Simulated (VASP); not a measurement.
A run of VASP 6.6.1:

File INCAR:

```
ALGO = Normal
EDIFF = 1E-7
EDIFFG = -0.01
ENCUT = 600
GGA = PE
IBRION = 2
ISIF = 3
ISMEAR = 0
LASPH = True
LCHARG = False
LREAL = False
LWAVE = False
NELM = 80
NSW = 80
PREC = Accurate
SIGMA = 0.1
```

KPOINTS

```
k-points
0
Gamma
  12 12 12
```

The input POSCAR:

```
Ba2S
1.0
   -2.6551440943      3.7636097739      2.6884692035
    2.6551440943     -3.7636097739      2.6884692035
    2.6551440943      3.7636097739     -2.6884692035
Ba S
2 1
Direct
    0.3073094392      0.5560647833      0.7512446559
    0.8048201274      0.5560647833      0.2487553441
    1.0562704334      1.0562704334      0.0000000000
```

Potentials or basis: VASP PAW PBE potentials, release 64 (Ba_sv, S).

Run with:

```console
$ cat potpaw_PBE.64/Ba_sv/POTCAR potpaw_PBE.64/S/POTCAR > POTCAR
$ mpirun -np 1 vasp_std > vasp.out
```

Hardware: 1 thread of Intel(R) Xeon(R) Platinum 8488C (Sapphire Rapids) (shared host).

Q: How long does it take, and how much memory?

A: Run time: 63 min on 1 thread of Intel(R) Xeon(R) Platinum 8488C (Sapphire Rapids), with other jobs on the host, peak memory 0.77 GiB. Counts: scf iterations 74, k points 280, ion steps 9.
